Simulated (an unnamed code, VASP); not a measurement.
# One calculation of CuO, two programs

File INCAR:

```
SYSTEM = CuO
PREC = Accurate
ENCUT = 820
EDIFF = 1E-6
ISMEAR = -1
SIGMA = 0.05
LREAL = .False.
LASPH = .True.
NELM = 120
ALGO = Normal
ISIF = 2
LWAVE = .False.
LCHARG = .False.
GGA = RP
NBANDS = 33
GGA_COMPAT = .False.
```

KPOINTS

```
Automatic mesh
0
Gamma
  8 8 6
  0 0 0
```

The input POSCAR:

```
CuO
1.0
    3.1754955000      0.0000000000      0.0000000000
    0.0000000000      3.1754955000      0.0000000000
    0.0000000000      0.0000000000      4.6495318700
Cu O
2 2
Direct
    0.0000000000      0.0000000000      0.0000000000
    0.5000000000      0.5000000000      0.0000000000
    0.5000000000      0.0000000000      0.2670000000
    0.0000000000      0.5000000000      0.7330000000
```

input.yaml

```yaml
crystal:
  lattice:
    - [3.1754955, 0.0, 0.0]
    - [0.0, 3.1754955, 0.0]
    - [0.0, 0.0, 4.64953187]
  atoms:
    - { symbol: Cu, position: [0.0, 0.0, 0.0] }
    - { symbol: Cu, position: [0.5, 0.5, 0.0] }
    - { symbol: O, position: [0.5, 0.0, 0.267] }
    - { symbol: O, position: [0.0, 0.5, 0.733] }
hamiltonian:
  xc: rpbe
  pseudopotentials: { kind: paw }
kpoints:
  mp_grid: { grid: [8, 8, 6] }
  band_path:
    path:
      - [[0.0, 0.0, 0.0], [0.0, 0.5, 0.0], [0.5, 0.5, 0.0], [0.0, 0.0, 0.0], [0.0, 0.0, 0.5], [0.0, 0.5, 0.5], [0.5, 0.5, 0.5], [0.0, 0.0, 0.5]]
      - [[0.0, 0.5, 0.0], [0.0, 0.5, 0.5]]
      - [[0.5, 0.5, 0.0], [0.5, 0.5, 0.5]]
    npoints: 14
scf:
  occupations: { method: fermi_dirac, width: 0.05 }
  n_extra_bands: 10
output:
  forces: true
  stress: true
  eigenvalues: true
  fatbands: false
```

Alike in both runs: functional RPBE; k mesh 8 × 8 × 6; occupations fermi-dirac, width 0.05 eV; no spin polarisation.

|  | VASP | unnamed code |
| --- | --- | --- |
| version | VASP 6.6.1 | unnamed code |
| potentials or method | VASP PAW PBE potentials, release 64 (Cu_sv_GW, O) | unnamed-code PAW |
| plane-wave cutoff (eV) | 820 | 420 |
| valence electrons in the cell | 50 | 50 |
| task | single point | band structure |

|  | VASP | unnamed code | unnamed code less VASP |
| --- | --- | --- | --- |
| gap on the k mesh at the Fermi level (eV) | none | none | - |
| pressure (GPa) | 21.1 | 21.5 | +0.37 |
| traceless stress, the component that is largest in VASP (GPa) | -25.67 | -25.60 | +0.068 |
| rms of the force components (eV/Å) | 0.271 | 0.278 | +0.0075 |

VASP's potentials were made for PBE, not for RPBE. Atom by atom the forces differ by 0.008 eV/Å (rms over components). A gap of «none» marks a metal or a gap that the smearing closes.

Time and hardware:

- unnamed code: 5 s of wall time on 2 threads of an Arm Neoverse V2, started by `dft run input.yaml --threads 2 --pin off --max-ram 5632MiB --backend cpu --events-out ev --progress --plain --runs-dir out`.

Each run was timed once on a host shared with other jobs, which can slow it. A run may also have computed things that aren't shown. The unnamed code was a development build. These times show the scale of the cost.
